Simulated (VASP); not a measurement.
# Al2O3 (P-6m2) in VASP: notebook, part 2 of 2

VASP 6.6.1. Earlier steps stand in the parts before.

## 3. Single point, r2SCAN

Contents of POSCAR:

```
Al2O3
1.0
    2.7142536954      0.0000000000      0.0000000000
   -1.3571268477      2.3506126525      0.0000000000
    0.0000000000      0.0000000000     10.5434668076
Al O
2 3
Direct
    0.0000000000      0.0000000000      0.1499923300
    0.0000000000      0.0000000000      0.8500076700
    0.3333333333      0.6666666667      0.2223169200
    0.6666666667      0.3333333333      0.0000000000
    0.3333333333      0.6666666667      0.7776830800
```

Contents of INCAR.step1:

```
SYSTEM = Al2O3
ALGO = Normal
EDIFF = 1E-4
ENCUT = 520
GGA = PE
ISMEAR = 0
LASPH = .TRUE.
LCHARG = .FALSE.
LREAL = .FALSE.
LWAVE = .TRUE.
NBANDS = 20
NELM = 100
PREC = Accurate
SIGMA = 0.05
```

Contents of INCAR.step2:

```
SYSTEM = Al2O3
ALGO = Normal
EDIFF = 1E-6
ENCUT = 520
ISIF = 2
ISMEAR = 0
ISTART = 1
LASPH = .TRUE.
LCHARG = .FALSE.
LMIXTAU = .TRUE.
LREAL = .FALSE.
LWAVE = .FALSE.
METAGGA = R2SCAN
NBANDS = 20
NELM = 100
PREC = Accurate
SIGMA = 0.05
```

Contents of KPOINTS:

```
k-points
0
G
  12 12 4
  0 0 0
```

Potentials or basis: VASP PAW PBE potentials, release 64 (Al, O).

Started as:

```bash
$ cat potpaw_PBE.64/Al/POTCAR potpaw_PBE.64/O/POTCAR > POTCAR
$ cp INCAR.step1 INCAR
$ mpirun -np 1 vasp_std > vasp.out
$ cp INCAR.step2 INCAR
$ mpirun -np 1 vasp_std > vasp.out
```

OUTCAR:

```text
SYSTEM = Al2O3
   EDIFF = 1E-6
   ENCUT = 520
   ISIF = 2
   ISMEAR = 0
   ISTART = 1
   LASPH = .TRUE.
   LREAL = .FALSE.
   METAGGA = R2SCAN
   NELM = 100
   PREC = Accurate

 ion  position               nearest neighbor table
   1  0.000  0.000  0.150-   3 1.74   3 1.74   3 1.74   4 2.23   4 2.23   4 2.23   2 3.16
   2  0.000  0.000  0.850-   5 1.74   5 1.74   5 1.74   4 2.23   4 2.23   4 2.23   1 3.16
   3  0.333  0.667  0.222-   1 1.74   1 1.74   1 1.74
   4  0.667  0.333  0.000-   1 2.23   2 2.23   1 2.23   2 2.23   1 2.23   2 2.23
   5  0.333  0.667  0.778-   2 1.74   2 1.74   2 1.74

  LATTYP: Found a hexagonal cell.
 ALAT       =     2.7142536954
 C/A-ratio  =     3.8844809627

  Lattice vectors:

 A1 = (   2.7142536954,   0.0000000000,   0.0000000000)
 A2 = (  -1.3571268477,   2.3506126525,   0.0000000000)
 A3 = (   0.0000000000,   0.0000000000,  10.5434668076)

Analysis of symmetry for initial positions (statically):
=====================================================================
 Subroutine PRICEL returns:
 Original cell was already a primitive cell.

 Routine SETGRP: Setting up the symmetry group for a
 hexagonal supercell.

 Subroutine GETGRP returns: Found 12 space group operations
 (whereof 12 operations were pure point group operations)
 out of a pool of 24 trial point group operations.

The static configuration has the point symmetry D_3h.

Analysis of symmetry for dynamics (positions and initial velocities):
=====================================================================
 Subroutine PRICEL returns:
 Original cell was already a primitive cell.

 Routine SETGRP: Setting up the symmetry group for a
 hexagonal supercell.

 Subroutine GETGRP returns: Found 12 space group operations
[... 125 lines left out ...]
   EFERMI_NEDOS =   21; number of points for ismear=-14 and -15
   IALGO  =     38    algorithm
   IMIX   =      4    mixing-type and parameters
     AMIX     =   0.40;   BMIX     =  1.00
     AMIX_MAG =   1.60;   BMIX_MAG =  1.00
  volume/ion in A,a.u.               =      13.45        90.79
  Fermi-wavevector in a.u.,A,eV,Ry     =   1.161111  2.194181 18.343074  1.348178
  Thomas-Fermi vector in A             =   2.297686
   LORBIT       =      0    0 simple, 1 ext, 2 COOP (PROOUT), +10 PAW based schemes
   METAGGA = R2SCAN    functional components
   LHFCALC =     F    Hartree Fock is set to
   AEXX    =    0.0000 exact exchange contribution
   IVDW    =     0    specifies the selected vdW correction
   LEPSILON=     F    determine dielectric tensor
   LRPA    =     F    only Hartree local field effects (RPA)
 non-spin polarized calculation
 Gauss-broadening in eV      SIGMA  =   0.05
  energy-cutoff  :      520.00
  volume of cell :       67.27
 maximum number of plane-waves:      1833
   NGX = 11   NGY = 11   NGZ = 39

 number of electron      23.9999994 magnetization

 Free energy of the ion-electron system (eV)
  ---------------------------------------------------
  ext. energy  EPLUGINS =         0.00000000
  ---------------------------------------------------
  free energy    TOTEN  =       -45.61435279 eV

  energy without entropy =      -45.61435279  energy(sigma->0) =      -45.61435279

 E-fermi :   1.4392     XC(G=0):  -8.5051

 val. band max:        1.1553473669   @ k =   0.0000   0.0000   0.5000
 cond. band min:       6.2935893550   @ k =   0.0000   0.0000   0.0000
 fundamental gap:      5.1382419882
 Fermi energy:         1.4391758998

 k-point     1 :       0.0000    0.0000    0.0000
  band No.  band energies     occupation
      1     -19.6348      2.00000
      2     -19.3346      2.00000
      3     -17.4531      2.00000
      4      -5.5472      2.00000
      5      -2.9196      2.00000
      6      -1.0304      2.00000
[... 541 lines left out ...]
     19      14.9224      0.00000
     20      16.0848      0.00000

 [... further k-points ...]

------------------------ aborting loop because EDIFF is reached ----------------------------------------

  FORCE on cell =-STRESS in cart. coord.  units (eV):
  Direction    XX          YY          ZZ          XY          YZ          ZX
  --------------------------------------------------------------------------------------
  -------------------------------------------------------------------------------------
  Total        9.4540046      9.4540046    -11.1737321      0.0000000      0.0000000     -0.0000000
  in kB      225.1704785    225.1704785   -266.1300367      0.0000000      0.0000000     -0.0000000
  external PRESSURE =      61.4036401 kB  Pullay stress =       0.0000000 kB

 VOLUME and BASIS-vectors are now :
 -----------------------------------------------------------------------------
  energy-cutoff  :      520.00
  volume of cell :       67.27
      direct lattice vectors                 reciprocal lattice vectors
     2.714253695  0.000000000  0.000000000     0.368425399  0.212710503  0.000000000
    -1.357126848  2.350612653  0.000000000     0.000000000  0.425421006  0.000000000
     0.000000000  0.000000000 10.543466808     0.000000000  0.000000000  0.094845464

 POSITION                                       TOTAL-FORCE (eV/Angst)
 -----------------------------------------------------------------------------------
      0.00000      0.00000      1.58144        -0.000000      0.000000     -2.305712
      0.00000      0.00000      8.96203        -0.000000      0.000000      2.305712
     -0.00000      1.56708      2.34399         0.000000     -0.000000     -0.811998
      1.35713      0.78354      0.00000         0.000000     -0.000000      0.000000
     -0.00000      1.56708      8.19948         0.000000     -0.000000      0.811998
 -----------------------------------------------------------------------------------
    total drift:                               -0.000005      0.000003     -0.000000

  FREE ENERGIE OF THE ION-ELECTRON SYSTEM (eV)
  ---------------------------------------------------
  free  energy   TOTEN  =       -45.6143527854 eV

  energy  without entropy=      -45.6143527854  energy(sigma->0) =      -45.61435279
```

Wall time 9.8 min (1 thread of Intel Xeon 8259CL, shared host); peak memory 0.21 GiB.

Results:

| Property | Result |
| --- | --- |
| Free energy | -45.6144 eV |
| Pressure | 6.1 GPa |
| Largest force | 2.306 eV/Å |
| Band gap on the k mesh | 5.14 eV |

Forces in eV/Å, atoms in the order of the input:
```
Al   0.000  0.000 -2.306
Al   0.000  0.000  2.306
O    0.000  0.000 -0.812
O    0.000  0.000  0.000
O    0.000  0.000  0.812
```

Stress tensor (GPa, compression positive):
```
 22.52   0.00   0.00
  0.00  22.52   0.00
  0.00   0.00 -26.61
```

Caveat: the stress differs along the axes, from -27 to 23 GPa; the PAW data sets were made with another functional, which shifts forces and pressure a little. A k mesh can miss the band edges.

## 4. Single point, r2SCAN

Edit POSCAR of step 3 so:

```diff
@@ -2,5 +2,5 @@
 1.0
-    2.7142536954      0.0000000000      0.0000000000
-   -1.3571268477      2.3506126525      0.0000000000
-    0.0000000000      0.0000000000     10.5434668076
+    2.9656159628      0.0000000000      0.0000000000
+   -1.4828079814      2.5682987617      0.0000000000
+    0.0000000000      0.0000000000      8.8319070419
 Al O
```

Edit INCAR.step1 of step 3 so:

```diff
@@ -11,3 +11,3 @@
 NBANDS = 20
-NELM = 100
+NELM = 60
 PREC = Accurate
```

Edit INCAR.step2 of step 3 so:

```diff
@@ -14,3 +14,3 @@
 NBANDS = 20
-NELM = 100
+NELM = 60
 PREC = Accurate
```

KPOINTS is that of step 3.

Potentials or basis: VASP PAW PBE potentials, release 64 (Al, O).

Started as:

```bash
$ cat potpaw_PBE.64/Al/POTCAR potpaw_PBE.64/O/POTCAR > POTCAR
$ cp INCAR.step1 INCAR
$ mpirun -np 1 vasp_std > vasp.out
$ cp INCAR.step2 INCAR
$ mpirun -np 1 vasp_std > vasp.out
```

OUTCAR:

```text
SYSTEM = Al2O3
   EDIFF = 1E-6
   ENCUT = 520
   ISIF = 2
   ISMEAR = 0
   ISTART = 1
   LASPH = .TRUE.
   LREAL = .FALSE.
   METAGGA = R2SCAN
   NELM = 60
   PREC = Accurate

 ion  position               nearest neighbor table
   1  0.000  0.000  0.150-   3 1.83   3 1.83   3 1.83   4 2.16   4 2.16   4 2.16   2 2.65
   2  0.000  0.000  0.850-   5 1.83   5 1.83   5 1.83   4 2.16   4 2.16   4 2.16   1 2.65
   3  0.333  0.667  0.222-   1 1.83   1 1.83   1 1.83
[... 759 lines left out ...]
  --------------------------------------------------------------------------------------
  -------------------------------------------------------------------------------------
  Total       -6.5988510     -6.5988510      2.6118356     -0.0000000     -0.0000000      0.0000000
  in kB     -157.1679400   -157.1679400     62.2073178     -0.0000000     -0.0000000      0.0000000
  external PRESSURE =     -84.0428541 kB  Pullay stress =       0.0000000 kB

 VOLUME and BASIS-vectors are now :
 -----------------------------------------------------------------------------
  energy-cutoff  :      520.00
  volume of cell :       67.27
      direct lattice vectors                 reciprocal lattice vectors
     2.965615963  0.000000000  0.000000000     0.337198077  0.194681401  0.000000000
    -1.482807981  2.568298762  0.000000000     0.000000000  0.389362801  0.000000000
     0.000000000  0.000000000  8.831907042     0.000000000  0.000000000  0.113225829

 POSITION                                       TOTAL-FORCE (eV/Angst)
 -----------------------------------------------------------------------------------
      0.00000      0.00000      1.32472        -0.000000     -0.000000      1.381203
      0.00000      0.00000      7.50719        -0.000000      0.000000     -1.381203
     -0.00000      1.71220      1.96348         0.000000     -0.000000     -0.241934
      1.48281      0.85610      0.00000         0.000000     -0.000000      0.000000
     -0.00000      1.71220      6.86842         0.000000     -0.000000      0.241934
 -----------------------------------------------------------------------------------
    total drift:                                0.000008     -0.000005     -0.000000

  FREE ENERGIE OF THE ION-ELECTRON SYSTEM (eV)
  ---------------------------------------------------
  free  energy   TOTEN  =       -46.5098258842 eV

  energy  without entropy=      -46.5098258842  energy(sigma->0) =      -46.50982588
```

OUTCAR.step1:

```text
SYSTEM = Al2O3
   EDIFF = 1E-4
   ENCUT = 520
   GGA = PE
   ISMEAR = 0
[... 786 lines left out ...]
      0.00000      0.00000      7.50719         0.000000      0.000000     -1.225141
     -0.00000      1.71220      1.96348        -0.000000      0.000000      0.147887
      1.48281      0.85610      0.00000         0.000000      0.000000      0.000000
     -0.00000      1.71220      6.86842        -0.000000      0.000000     -0.147887
 -----------------------------------------------------------------------------------
    total drift:                               -0.000000      0.000000      0.000000

  FREE ENERGIE OF THE ION-ELECTRON SYSTEM (eV)
  ---------------------------------------------------
  free  energy   TOTEN  =       -36.1659534825 eV

  energy  without entropy=      -36.1659534825  energy(sigma->0) =      -36.16595348
```

Wall time 8 min (1 thread of Intel Xeon 8259CL, shared host); peak memory 0.23 GiB.

What came out:

| Property | Result |
| --- | --- |
| Free energy | -46.5098 eV |
| Pressure | -8.4 GPa |
| Largest force | 1.381 eV/Å |
| Band gap on the k mesh | 4.69 eV (least direct gap 4.90 eV) |

Forces on the atoms (eV/Å):
```
Al   0.000  0.000  1.381
Al   0.000  0.000 -1.381
O    0.000  0.000 -0.242
O    0.000  0.000  0.000
O    0.000  0.000  0.242
```

Stress tensor (GPa, compression positive):
```
-15.72   0.00   0.00
  0.00 -15.72   0.00
  0.00   0.00   6.22
```

Caveat: the stress differs along the axes, from -16 to 6 GPa; the PAW data sets were made with another functional, which shifts forces and pressure a little. A k mesh can miss the band edges.

## 5. Single point, r2SCAN

Edit POSCAR of step 4 so:

```diff
@@ -2,5 +2,5 @@
 1.0
-    2.9656159628      0.0000000000      0.0000000000
-   -1.4828079814      2.5682987617      0.0000000000
-    0.0000000000      0.0000000000      8.8319070419
+    2.7941301059      0.0000000000      0.0000000000
+   -1.3970650530      2.4197876532      0.0000000000
+    0.0000000000      0.0000000000      9.9492664367
 Al O
```

Contents of INCAR.step1:

```
SYSTEM = Al2O3
  PREC = Accurate
  ENCUT = 520
  ISMEAR = 0
  SIGMA = 0.05
  LREAL = .FALSE.
  LASPH = .TRUE.
  NELM = 60
  NBANDS = 20
  GGA = PE
  ALGO = Normal
  EDIFF = 1E-4
  LWAVE = .TRUE.
  LCHARG = .FALSE.
```

Contents of INCAR.step2:

```
SYSTEM = Al2O3
  PREC = Accurate
  ENCUT = 520
  EDIFF = 1E-6
  ISMEAR = 0
  SIGMA = 0.05
  LREAL = .FALSE.
  LASPH = .TRUE.
  NELM = 60
  ALGO = Normal
  ISIF = 2
  LWAVE = .FALSE.
  LCHARG = .FALSE.
  METAGGA = R2SCAN
  LMIXTAU = .TRUE.
  NBANDS = 20
  ISTART = 1
```

Contents of KPOINTS:

```
regular mesh
0
G
  12 12 4
  0 0 0
```

Started as:

```bash
$ cat potpaw_PBE.64/Al/POTCAR potpaw_PBE.64/O/POTCAR > POTCAR
$ cp INCAR.step1 INCAR
$ mpirun -np 1 vasp_std > vasp.out
$ cp INCAR.step2 INCAR
$ mpirun -np 1 vasp_std > vasp.out
```

Wall time 9.2 min (1 thread of Intel Xeon 8259CL, shared host); peak memory 0.25 GiB.

Results (log left out):

| Quantity | Value |
| --- | --- |
| Free energy | -46.5008 eV |
| Pressure | 0.5 GPa |
| Largest force | 1.185 eV/Å |
| Band gap on the k mesh | 5.98 eV |

Forces in eV/Å, atoms in the order of the input:
```
Al   0.000  0.000 -1.185
Al   0.000  0.000  1.185
O    0.000  0.000 -0.644
O    0.000  0.000  0.000
O    0.000  0.000  0.644
```

Stress tensor (GPa, compression positive):
```
  8.47   0.00   0.00
  0.00   8.47   0.00
  0.00   0.00 -15.41
```

Levels at points of the mesh, in eV from the valence-band top:
```csv
k point,band 10,band 11,band 12,band 13,band 14,band 15
"(0.00, 0.00, 0.00)",-0.66,0.00,0.00,5.98,8.76,8.95
"(0.50, 0.00, 0.00)",-1.18,-0.98,-0.78,8.93,9.45,10.26
"(0.00, 0.00, 0.50)",-0.68,0.00,0.00,6.10,8.08,9.58
"(0.50, 0.00, 0.50)",-1.19,-0.98,-0.78,8.95,9.43,10.27
```

Caveat: the stress differs along the axes, from -15 to 8 GPa; the PAW data sets were made with another functional, which shifts forces and pressure a little. A k mesh can miss the band edges.

## 6. Overview

```csv
cell,gap on the mesh (eV),pressure (GPa),largest force (eV/Å)
"a = 3.045, b = 3.045, c = 8.378 Å, angles 90.0, 90.0, 120.0°, 5 atoms",3.73,-11.2,2.62
"a = 2.714, b = 2.714, c = 10.543 Å, angles 90.0, 90.0, 120.0°, 5 atoms",5.14,6.1,2.31
"a = 2.966, b = 2.966, c = 8.832 Å, angles 90.0, 90.0, 120.0°, 5 atoms",4.69,-8.4,1.38
"a = 2.794, b = 2.794, c = 9.949 Å, angles 90.0, 90.0, 120.0°, 5 atoms",5.98,0.5,1.18
```

Alike in all rows: task single point; level r2SCAN; potentials or basis VASP PAW PBE potentials, release 64 (Al, O); no spin polarisation; k mesh 12 × 12 × 4; cutoff (eV) 520; smearing gaussian 0.05 eV.

Caveats: the PAW data sets were made with another functional, which shifts forces and pressure a little; the stress differs along the axes, from -24 to 15 GPa (at least some runs); the stress differs along the axes, from -27 to 23 GPa (at least some runs); the stress differs along the axes, from -16 to 6 GPa (at least some runs); the stress differs along the axes, from -15 to 8 GPa (at least some runs).

Absolute energies hang on the potentials; compare differences alone.
